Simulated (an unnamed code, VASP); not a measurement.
Two plane-wave programs on TiO2

```
Ti O
1.0
     2.97259    0.00000    0.00000
    -1.48629    2.57434    0.00000
     0.00000    0.00000   28.95891
Ti O
1 2
Direct
  0.00000 0.00000 0.31079
  0.33333 0.66667 0.34377
  0.66667 0.33333 0.27780
```

Alike in both runs: task single point; functional PBE; k mesh 9 × 9 × 1; no spin polarisation.

```csv
,VASP,unnamed code
version,VASP 6.6.1,unnamed code
potentials or method,"VASP PAW PBE potentials, release 64 (Ti_sv, O)","plane waves, PAW"
plane-wave cutoff (eV),520,420
occupations,"gaussian, width 0.01 eV",fixed
valence electrons in the cell,24,24
```

```csv
,VASP,unnamed code,unnamed code less VASP
gap on the k mesh at the Fermi level (eV),2.78,2.81,+0.027
```

Time and hardware:

- unnamed code: 6.6 s of wall time on 4 threads of an Arm Neoverse V2, started by `dft run input.yaml --threads 4 --pin off --max-ram 5529MiB --backend cpu --events-out ev --progress --plain --runs-dir out`.

Each run was timed once on a host shared with other jobs, which can slow it. A run may also have computed things that aren't shown. The unnamed code was a development build. These times show the scale of the cost.
